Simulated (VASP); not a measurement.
TiN: single point with LDA

The system is TiN.

```
Ti N
1.0
     0.00000    2.08589    2.08589
     2.08589    0.00000    2.08589
     2.08589    2.08589    0.00000
Ti N
1 1
Direct
  0.00000 0.00000 0.00000
  0.50000 0.50000 0.50000
```

```json
{
  "Program": "VASP 6.6.1",
  "Task": "single point",
  "Functional": "LDA",
  "Potentials or basis": "VASP PAW LDA potentials, release 64 (Ti_sv, N)",
  "Cutoff": "600 eV",
  "k mesh": "18 × 18 × 18",
  "Occupations": "gaussian, width 0.1 eV",
  "Spin": "no spin polarisation",
  "Dipole correction": "no",
  "Further INCAR settings": "ALGO = Normal; EDIFF = 1e-06; NBANDS = 16"
}
```

```yaml
Pressure: 1.0 GPa
Band_gap_on_the_k_mesh: zero (an odd number of electrons rules out a gap without spin polarisation)
```

Levels at points of the mesh, in eV from the Fermi level:
| k point | band 7 | band 8 | band 9 | band 10 | band 11 | band 12 |
| --- | --- | --- | --- | --- | --- | --- |
| (0.00, 0.00, 0.00) | -2.05 | -2.05 | -0.68 | -0.68 | -0.68 | 0.61 |
| (0.50, 0.00, 0.00) | -5.73 | -5.73 | 1.83 | 1.83 | 2.57 | 6.16 |
| (0.50, 0.50, 0.00) | -3.32 | -3.24 | -3.24 | 1.77 | 2.60 | 2.60 |

It took 48 s on 1 thread of Intel(R) Xeon(R) Processor (Emerald Rapids), with other jobs on the host, peak memory 0.18 GiB.

Caveat: an odd number of electrons without spin polarisation forces a metal; a magnetic or distorted state may lie lower.
